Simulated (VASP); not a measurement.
Wanted: the native input for a VASP 6.6.1 run.

```yaml
Task: single point
Functional: PBE
Dispersion: D3(BJ)
Potentials_or_basis: VASP PAW PBE potentials, release 64 (Sn_d, O)
Cutoff: 520 eV
k_mesh: 7 × 7 × 1
Occupations: gaussian, width 0.05 eV
Spin: no spin polarisation
Dipole_correction: yes
Further_INCAR_settings: ALGO = Normal; EDIFF = 1e-06; NBANDS = 50; NELMDL = -8
```

The structure of SnO lies in POSCAR:

```
SnO
1.0
    3.8201526160      0.0002954389      0.0000000000
   -0.0003145156      3.8201526145      0.0000000000
    0.0000000000      0.0000000000     22.2260756252
Sn O
4 4
Direct
    0.9999453016      0.9999453016      0.2024648920
    0.4999453016      0.4999453016      0.3087831576
    0.9999453016      0.9999453016      0.4662558513
    0.4999453016      0.4999453016      0.5725741170
    0.9999461184      0.4999461184      0.2556240248
    0.4999461184      0.9999461184      0.2556240248
    0.9999461184      0.4999461184      0.5194149842
    0.4999461184      0.9999461184      0.5194149842
```

The input as run:

INCAR

```
SYSTEM = SnO
PREC = Accurate
ENCUT = 520
EDIFF = 1E-6
ISMEAR = 0
SIGMA = 0.05
LREAL = .False.
LASPH = .True.
NELM = 120
ALGO = Normal
ISIF = 2
LWAVE = .False.
LCHARG = .False.
LDIPOL = .True.
IDIPOL = 3
DIPOL = 0.5 0.5 0.388
GGA = PE
IVDW = 12
NBANDS = 50
GGA_COMPAT = .False.
NELMDL = -8
```

KPOINTS

```
Automatic mesh
0
Gamma
  7 7 1
  0 0 0
```

Potentials or basis: VASP PAW PBE potentials, release 64 (Sn_d, O).

Command:

```sh
$ cat potpaw_PBE.64/Sn_d/POTCAR potpaw_PBE.64/O/POTCAR > POTCAR
$ mpirun -np 1 vasp_std > vasp.out
```

It gave:

| Item | Value |
| --- | --- |
| Largest force | 0.201 eV/Å |
| Band gap on the k mesh | 2.28 eV (least direct gap 2.47 eV) |
| Dispersion energy per atom | -0.164 eV |

Caveat: spin-orbit coupling is left out, which moves the levels of the heavy elements.

Wall time 7.5 min on 1 thread of Oxide Virtual Turin-like Processor (shared host), peak memory 0.36 GiB.
